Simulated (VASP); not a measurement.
Here is a VASP 6.6.1 calculation.

The input POSCAR:

```
As2S
1.0
   -3.4761893241      3.4761893241      2.4785125885
    3.4761893241     -3.4761893241      2.4785125885
    3.4761893241      3.4761893241     -2.4785125885
As S
4 2
Direct
    0.8750000000      0.1250000000      0.7500000000
    0.3750000000      0.1250000000      0.2500000000
    0.8750000000      0.6250000000      0.7500000000
    0.8750000000      0.1250000000      0.2500000000
    0.5000000000      0.5000000000      0.0000000000
    0.2500000000      0.7500000000      0.5000000000
```

File INCAR.step1:

```
PREC     = Accurate       # precision mode
ENCUT    = 520            # plane-wave cutoff, eV
ISMEAR   = 0              # smearing method
SIGMA    = 0.1            # smearing width, eV
LREAL    = False          # projectors in reciprocal space
LASPH    = True           # aspherical terms in the spheres
NELM     = 60             # most SCF steps
NBANDS   = 25             # bands
GGA      = PE             # functional
ALGO     = Normal         # electronic algorithm
EDIFF    = 1E-4           # SCF threshold, eV
LWAVE    = True           # write WAVECAR
LCHARG   = False          # write CHGCAR
```

Contents of INCAR.step2:

```
PREC     = Accurate       # precision mode
ENCUT    = 520            # plane-wave cutoff, eV
EDIFF    = 1E-7           # SCF threshold, eV
ISMEAR   = 0              # smearing method
SIGMA    = 0.1            # smearing width, eV
LREAL    = False          # projectors in reciprocal space
LASPH    = True           # aspherical terms in the spheres
NELM     = 60             # most SCF steps
ALGO     = Normal         # electronic algorithm
ISIF     = 2              # what is computed and relaxed
LWAVE    = False          # write WAVECAR
LCHARG   = False          # write CHGCAR
METAGGA  = R2SCAN         # meta-GGA
LMIXTAU  = True         
NBANDS   = 25             # bands
ISTART   = 1
```

File KPOINTS:

```
Automatic mesh
0
Gamma
  10 10 10
```

Potentials or basis: VASP PAW PBE potentials, release 64 (As, S).

Run with:

```bash
$ cat potpaw_PBE.64/As/POTCAR potpaw_PBE.64/S/POTCAR > POTCAR
$ cp INCAR.step1 INCAR
$ mpirun -np 1 vasp_std > vasp.out
$ cp INCAR.step2 INCAR
$ mpirun -np 1 vasp_std > vasp.out
```

Task: Predict the pressure.

Result: -0.1 GPa.

Task: What does it give for the band gap on the k mesh?

Result: Zero (bands 16 and 17 overlap by 0.68 eV).

Caveat: the PAW data sets were made with another functional, which shifts forces and pressure a little.

Run time: the r2SCAN single point behind this (6 atoms in its input) took 10 min (wall time) on one MPI rank of Intel Xeon 6975P-C (Granite Rapids). The host was shared with other jobs.
